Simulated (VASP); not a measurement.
Input of a VASP 6.6.1 run:

File INCAR:

```
PREC = Accurate
ENCUT = 600
EDIFF = 1E-6
ISMEAR = 0
SIGMA = 0.15
LREAL = False
LASPH = True
NELM = 120
ALGO = Normal
ISIF = 2
LWAVE = False
LCHARG = False
GGA = PE
NBANDS = 42
GGA_COMPAT = False
```

The input KPOINTS:

```
Automatic mesh
0
Gamma
  3 3 3
```

File POSCAR:

```
Ta3BiO3
1.0
    3.0496889546      1.7607387389      3.6619796612
   -3.0496889546      1.7607387389      3.6619796612
    0.0000000000     -3.5214774778      3.6619796612
Ta Bi O
3 1 3
Direct
    0.5000000000      0.5000000000      0.0000000000
    0.0000000000      0.5000000000      0.5000000000
    0.5000000000      0.0000000000      0.5000000000
    0.5000000000      0.5000000000      0.5000000000
    0.0000000000      0.0000000000      0.5000000000
    0.5000000000      0.0000000000      0.0000000000
    0.0000000000      0.5000000000      0.0000000000
```

Potentials or basis: VASP PAW PBE potentials, release 64 (Ta_pv, Bi_d, O).

Launch:

```bash
$ cat potpaw_PBE.64/Ta_pv/POTCAR potpaw_PBE.64/Bi_d/POTCAR potpaw_PBE.64/O/POTCAR > POTCAR
$ mpirun -np 1 vasp_std > vasp.out
```

(1) Estimate the band gap on the k mesh.

(2) What does it give for the pressure?

Answers

(1) zero (bands 33 and 34 overlap by 0.45 eV).

(2) 0.5 GPa.

Caveat: the k points lie up to 0.44 Å⁻¹ apart; spin-orbit coupling is left out, which moves the levels of the heavy elements.

The PBE single point behind this (7 atoms in its input) took 53 s on one MPI rank of Intel Xeon 8481C. The host was shared, so the time is rough.
